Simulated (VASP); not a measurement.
# WSeS (v_f.b) in VASP: single point with PBEsol+D3(BJ)

Aim: the single point of WSeS (v_f.b) with PBEsol+D3(BJ).

Everything below comes from runs of VASP 6.6.1. Logs are shortened: lines on timing, memory, paths and dates and some standing lists are left out, and cuts for length are marked.

### Step 1. The cell of the first run

The cell holds a slab with vacuum, 3 atoms: a = 3.149 Å, b = 3.149 Å, c = 24.520 Å, α = 90.00°, β = 90.00°, γ = 120.00°.

### Step 2. Single point, PBEsol+D3(BJ)

Input file INCAR:

```
SYSTEM = WSeS
  PREC = Accurate
  ENCUT = 400
  EDIFF = 1E-6
  ISMEAR = 0
  SIGMA = 0.04
  LREAL = .FALSE.
  LASPH = .TRUE.
  NELM = 120
  ALGO = Normal
  ISIF = 2
  LWAVE = .FALSE.
  LCHARG = .TRUE.
  LDIPOL = .TRUE.
  IDIPOL = 3
  DIPOL = 0.5 0.5 0.624
  GGA = PS
  IVDW = 12
  LELF = .TRUE.
  LVHAR = .TRUE.
  LVACPOTAV = .TRUE.
  NBANDS = 20
  GGA_COMPAT = .FALSE.
  NELMDL = -8
```

Input file KPOINTS:

```
Automatic mesh
0
G
  12 12 1
  0 0 0
```

Input file POSCAR:

```
WSeS
1.0
    3.1489956712      0.0000000000      0.0000000000
   -1.5744978356      2.7271102477      0.0000000000
    0.0000000000      0.0000000000     24.5200000000
Se W S
1 1 1
Direct
    0.0000000000      0.0000000000      0.5559075135
    0.3333333333      0.6666666667      0.6260996949
    0.0000000000      0.0000000000      0.6894199172
```

Potentials or basis: VASP PAW PBE potentials, release 64 (Se, W_sv, S).

The run is started by

```sh
$ cat potpaw_PBE.64/Se/POTCAR potpaw_PBE.64/W_sv/POTCAR potpaw_PBE.64/S/POTCAR > POTCAR
$ mpirun -np 1 vasp_std > vasp.out
```

OUTCAR:

```text
SYSTEM = WSeS
   PREC = Accurate
   ENCUT = 400
   EDIFF = 1E-6
   ISMEAR = 0
   LREAL = .FALSE.
   LASPH = .TRUE.
   NELM = 120
   ISIF = 2
   GGA = PS
   IVDW = 12
   NELMDL = -8
 IVDW          = 12

 ion  position               nearest neighbor table
   1  0.000  0.000  0.556-   2 2.50   2 2.50   2 2.50
   2  0.333  0.667  0.626-   3 2.39   3 2.39   3 2.39   1 2.50   1 2.50   1 2.50
   3  0.000  0.000  0.689-   2 2.39   2 2.39   2 2.39

  LATTYP: Found a hexagonal cell.
 ALAT       =     3.1489956712
 C/A-ratio  =     7.7866096242

  Lattice vectors:

 A1 = (   3.1489956712,   0.0000000000,   0.0000000000)
 A2 = (  -1.5744978356,   2.7271102477,   0.0000000000)
 A3 = (   0.0000000000,   0.0000000000,  24.5200000000)

Analysis of symmetry for initial positions (statically):
=====================================================================
 Subroutine PRICEL returns:
 Original cell was already a primitive cell.

 Routine SETGRP: Setting up the symmetry group for a
 hexagonal supercell.

 Subroutine GETGRP returns: Found  6 space group operations
 (whereof  6 operations were pure point group operations)
 out of a pool of 24 trial point group operations.

The static configuration has the point symmetry C_3v.

Analysis of symmetry for dynamics (positions and initial velocities):
=====================================================================
 Subroutine PRICEL returns:
 Original cell was already a primitive cell.

 Routine SETGRP: Setting up the symmetry group for a
 hexagonal supercell.

 Subroutine GETGRP returns: Found  6 space group operations
 (whereof  6 operations were pure point group operations)
 out of a pool of 24 trial point group operations.

The dynamic configuration has the point symmetry C_3v.

 Subroutine INISYM returns: Found  6 space group operations
 (whereof  6 operations are pure point group operations),
 and found     1 'primitive' translations

----------------------------------------------------------------------------------------

                                     Primitive cell

  volume of cell :     210.5694

  direct lattice vectors                    reciprocal lattice vectors
     3.148995671  0.000000000  0.000000000     0.317561567  0.183344256  0.000000000
    -1.574497836  2.727110248  0.000000000     0.000000000  0.366688512  0.000000000
     0.000000000  0.000000000 24.520000000     0.000000000  0.000000000  0.040783034

  length of vectors
     3.148995671  3.148995671 24.520000000     0.366688512  0.366688512  0.040783034

  position of ions in fractional coordinates (direct lattice)
     0.000000000  0.000000000  0.555907514
     0.333333333  0.666666667  0.626099695
     0.000000000  0.000000000  0.689419917

  ion indices of the primitive-cell ions
   primitive index   ion index
                 1           1
                 2           2
                 3           3

----------------------------------------------------------------------------------------

 KPOINTS: Automatic mesh

Automatic generation of k-mesh.
 Grid dimensions read from file:
 generate k-points for:   12   12    1

 Generating k-lattice:

  Cartesian coordinates                     Fractional coordinates (reciprocal lattice)
     0.026463464  0.015278688  0.000000000     0.083333333  0.000000000  0.000000000
     0.000000000  0.030557376  0.000000000     0.000000000  0.083333333  0.000000000
     0.000000000  0.000000000  0.040783034     0.000000000  0.000000000  1.000000000

  Length of vectors
     0.030557376  0.030557376  0.040783034

  Shift w.r.t. Gamma in fractional coordinates (k-lattice)
     0.000000000  0.000000000  0.000000000

 Subroutine IBZKPT returns following result:
 ===========================================

 Found     19 irreducible k-points:

 Following reciprocal coordinates:
            Coordinates               Weight
  0.000000  0.000000  0.000000      1.000000
  0.083333 -0.000000  0.000000      6.000000
  0.166667  0.000000  0.000000      6.000000
  0.250000  0.000000  0.000000      6.000000
  0.333333  0.000000  0.000000      6.000000
  0.416667  0.000000  0.000000      6.000000
[... 11 lines left out ...]
  0.333333  0.250000  0.000000     12.000000
  0.333333  0.333333  0.000000      2.000000
   k-points           NKPTS =     19   k-points in BZ     NKDIM =     19   number of bands    NBANDS=     20
   number of dos      NEDOS =    301   number of ions     NIONS =      3
   total plane-waves  NPLWV =  92160
   dimension x,y,z NGX =    24 NGY =   24 NGZ =  160
   dimension x,y,z NGXF=    48 NGYF=   48 NGZF=  320
   ions per type =               1   1   1
   NGX,Y,Z   is equivalent  to a cutoff of  12.67, 12.67, 10.85 a.u.
   NGXF,Y,Z  is equivalent  to a cutoff of  25.34, 25.34, 21.70 a.u.
 SYSTEM =  WSeS
   PREC   = accura    normal or accurate (medium, high low for compatibility)
   ISTART =      0    job   : 0-new  1-cont  2-samecut
   ICHARG =      2    charge: 1-file 2-atom 10-const
   ISPIN  =      1    spin polarized calculation?
   LNONCOLLINEAR =      F non collinear calculations
   LSORBIT =      F    spin-orbit coupling
   LASPH  =      T    aspherical Exc in radial PAW
   ENCUT  =  400.0 eV  29.40 Ry    5.42 a.u.   5.14  5.14 39.99*2*pi/ulx,y,z
   NELM   =    120;   NELMIN=  2; NELMDL= -8     # of ELM steps
   EDIFF  = 0.1E-05   stopping-criterion for ELM
   LREAL  =      F    real-space projection
   EDIFFG = 0.1E-04   stopping-criterion for IOM
   NSW    =      0    number of steps for IOM
   IBRION =     -1    ionic relax: 0-MD 1-quasi-New 2-CG
   NFREE  =      0    steps in history (QN), initial steepest desc. (CG)
   ISIF   =      2    stress and relaxation
   ISYM   =      2    0-nonsym 1-usesym 2-fastsym
   POTIM  = 0.5000    time-step for ionic-motion
   TEBEG  =    0.0;   TEEND  =   0.0 temperature during run
   PSTRESS=    0.0 pullay stress
   NELECT =      26.0000    total number of electrons
   NUPDOWN=      -1.0000    fix difference up-down
   EMIN   =  10.00;   EMAX   =-10.00  energy-range for DOS
   EFERMI =   0.00;   METHOD = LEGACY
   ISMEAR =     0;   SIGMA  =   0.04  broadening in eV -4-tet -1-fermi 0-gaus
   EFERMI_NEDOS =   21; number of points for ismear=-14 and -15
   IALGO  =     38    algorithm
   IMIX   =      4    mixing-type and parameters
     AMIX     =   0.40;   BMIX     =  1.00
     AMIX_MAG =   1.60;   BMIX_MAG =  1.00
  volume/ion in A,a.u.               =      70.19       473.66
  Fermi-wavevector in a.u.,A,eV,Ry     =   0.815206  1.540517  9.041906  0.664561
  Thomas-Fermi vector in A             =   1.925252
   LORBIT       =      0    0 simple, 1 ext, 2 COOP (PROOUT), +10 PAW based schemes
   GGA     = PS    functional components
   LHFCALC =     F    Hartree Fock is set to
   AEXX    =    0.0000 exact exchange contribution
   IVDW    =    12    specifies the selected vdW correction
   LEPSILON=     F    determine dielectric tensor
   LRPA    =     F    only Hartree local field effects (RPA)
 non-spin polarized calculation
 Gauss-broadening in eV      SIGMA  =   0.04
  energy-cutoff  :      400.00
  volume of cell :      210.57
 maximum number of plane-waves:      3854
 NGX is ok and might be reduce to    24
   NGX = 11   NGY = 11   NGZ = 79

 dipolmoment           0.000000      0.000000     -0.000020 electrons x Angstroem

 number of electron      25.9999995 magnetization

 dipolmoment           0.000000      0.000000      0.032713 electrons x Angstroem

 Free energy of the ion-electron system (eV)
  ---------------------------------------------------
  ext. energy  EPLUGINS =         0.00000000
  ---------------------------------------------------
  free energy    TOTEN  =       -24.17760050 eV

  energy without entropy =      -24.17760050  energy(sigma->0) =      -24.17760050

 E-fermi :  -1.9195     XC(G=0):  -3.3154

 val. band max:       -2.2443488900   @ k =   0.3333   0.3333   0.0000
 cond. band min:      -0.4961058668   @ k =   0.1667   0.1667   0.0000
 fundamental gap:      1.7482430232
 Fermi energy:        -1.9194684033

 k-point     1 :       0.0000    0.0000    0.0000
  band No.  band energies     occupation
      1     -76.0609      2.00000
      2     -40.3834      2.00000
      3     -40.1404      2.00000
      4     -40.1404      2.00000
      5     -17.3705      2.00000
      6     -15.7875      2.00000
[... 12 lines left out ...]
     19       3.0792      0.00000
     20       3.1554      0.00000

 k-point     2 :       0.0833   -0.0000    0.0000
  band No.  band energies     occupation
      1     -76.0595      2.00000
      2     -40.3786      2.00000
      3     -40.1662      2.00000
      4     -40.1464      2.00000
      5     -17.2481      2.00000
      6     -15.7299      2.00000
[... 12 lines left out ...]
     19       3.2866      0.00000
     20       3.3222      0.00000

 k-point     3 :       0.1667    0.0000    0.0000
  band No.  band energies     occupation
      1     -76.0559      2.00000
      2     -40.3655      2.00000
      3     -40.2360      2.00000
      4     -40.1626      2.00000
      5     -16.8968      2.00000
      6     -15.5656      2.00000
[... 12 lines left out ...]
     19       3.7077      0.00000
     20       3.7668      0.00000

 k-point     4 :       0.2500    0.0000    0.0000
  band No.  band energies     occupation
      1     -76.0510      2.00000
      2     -40.3475      2.00000
      3     -40.3299      2.00000
      4     -40.1847      2.00000
      5     -16.3657      2.00000
      6     -15.3215      2.00000
[... 12 lines left out ...]
     19       4.3095      0.00000
     20       4.4231      0.00000

 k-point     5 :       0.3333    0.0000    0.0000
  band No.  band energies     occupation
      1     -76.0461      2.00000
      2     -40.4225      2.00000
      3     -40.3294      2.00000
      4     -40.2066      2.00000
      5     -15.7476      2.00000
      6     -15.0475      2.00000
[... 12 lines left out ...]
     19       4.6826      0.00000
     20       5.0555      0.00000

 k-point     6 :       0.4167    0.0000    0.0000
  band No.  band energies     occupation
      1     -76.0424      2.00000
      2     -40.4893      2.00000
      3     -40.3162      2.00000
      4     -40.2226      2.00000
      5     -15.2081      2.00000
      6     -14.8179      2.00000
[... 12 lines left out ...]
     19       4.9197      0.00000
     20       5.2210      0.00000

 k-point     7 :       0.5000    0.0000    0.0000
  band No.  band energies     occupation
      1     -76.0411      2.00000
      2     -40.5136      2.00000
      3     -40.3114      2.00000
      4     -40.2285      2.00000
      5     -14.9862      2.00000
      6     -14.7210      2.00000
[... 12 lines left out ...]
     19       5.1550      0.00000
     20       5.3641      0.00000
[... 162 lines left out ...]
 k-point    15 :       0.3333    0.1667    0.0000
  band No.  band energies     occupation
      1     -76.0411      2.00000
      2     -40.4670      2.00000
      3     -40.3114      2.00000
      4     -40.2770      2.00000
      5     -15.0212      2.00000
      6     -14.7108      2.00000
[... 12 lines left out ...]
     19       5.6363      0.00000
     20       6.2118      0.00000

 k-point    16 :       0.4167    0.1667    0.0000
  band No.  band energies     occupation
      1     -76.0400      2.00000
      2     -40.4831      2.00000
      3     -40.3072      2.00000
      4     -40.2872      2.00000
      5     -14.8294      2.00000
      6     -14.6154      2.00000
[... 12 lines left out ...]
     19       6.1503      0.00000
     20       6.6823      0.00000

 k-point    17 :       0.2500    0.2500    0.0000
  band No.  band energies     occupation
      1     -76.0411      2.00000
      2     -40.4449      2.00000
      3     -40.3114      2.00000
      4     -40.2998      2.00000
      5     -15.0328      2.00000
      6     -14.7071      2.00000
[... 12 lines left out ...]
     19       5.6704      0.00000
     20       5.9975      0.00000

 k-point    18 :       0.3333    0.2500    0.0000
  band No.  band energies     occupation
      1     -76.0393      2.00000
      2     -40.4492      2.00000
      3     -40.3375      2.00000
      4     -40.3048      2.00000
      5     -14.7398      2.00000
      6     -14.5499      2.00000
[... 12 lines left out ...]
     19       5.4189      0.00000
     20       6.6781      0.00000

 k-point    19 :       0.3333    0.3333    0.0000
  band No.  band energies     occupation
      1     -76.0386      2.00000
      2     -40.4189      2.00000
      3     -40.3834      2.00000
      4     -40.3024      2.00000
      5     -14.6409      2.00000
      6     -14.4788      2.00000
[... 12 lines left out ...]
     19       4.8444      0.00000
     20       6.9410      0.00000

------------------------ aborting loop because EDIFF is reached ----------------------------------------

 Edisp (eV)   -0.83352

 E8    (eV) :    -0.5722

  FORCE on cell =-STRESS in cart. coord.  units (eV):
  Direction    XX          YY          ZZ          XY          YZ          ZX
  --------------------------------------------------------------------------------------
  -------------------------------------------------------------------------------------
  Total       1.12940     1.12940     0.26652     0.00000     0.00000     0.00000
  in kB       8.59338     8.59338     2.02789     0.00000     0.00000     0.00000
  external pressure =        6.40 kB  Pullay stress =        0.00 kB

 VOLUME and BASIS-vectors are now :
 -----------------------------------------------------------------------------
  energy-cutoff  :      400.00
  volume of cell :      210.57
      direct lattice vectors                 reciprocal lattice vectors
     3.148995671  0.000000000  0.000000000     0.317561567  0.183344256  0.000000000
    -1.574497836  2.727110248  0.000000000     0.000000000  0.366688512  0.000000000
     0.000000000  0.000000000 24.520000000     0.000000000  0.000000000  0.040783034

 POSITION                                       TOTAL-FORCE (eV/Angst)
 -----------------------------------------------------------------------------------
      0.00000      0.00000     13.63085        -0.000000      0.000000     -0.146135
     -0.00000      1.81807     15.35196         0.000000      0.000000      0.117072
      0.00000      0.00000     16.90458         0.000000      0.000000      0.029063
 -----------------------------------------------------------------------------------
    total drift:                                0.000000     -0.000000     -0.000077

  FREE ENERGIE OF THE ION-ELECTRON SYSTEM (eV)
  ---------------------------------------------------
  free  energy   TOTEN  =       -25.0111176952 eV

  energy  without entropy=      -25.0111176952  energy(sigma->0) =      -25.01111770

 vacuum level on the upper side and lower side of the slab         3.485         2.796
```

It took 47 s on 1 thread of Intel Xeon 6975P-C (Granite Rapids), shared host; peak memory 0.32 GiB.

Results:

| Item | Value |
| --- | --- |
| Free energy | -25.0111 eV |
| Largest force | 0.146 eV/Å |
| Band gap on the k mesh | 1.75 eV, indirect (least direct gap 2.09 eV) |
| Dispersion energy per atom | -0.278 eV |

Forces on the atoms (eV/Å):
```
Se   0.000  0.000 -0.146
W    0.000  0.000  0.117
S    0.000  0.000  0.029
```

Caveat: the PAW data sets were made with another functional, which shifts forces and pressure a little; spin-orbit coupling is left out, which moves the levels of the heavy elements.
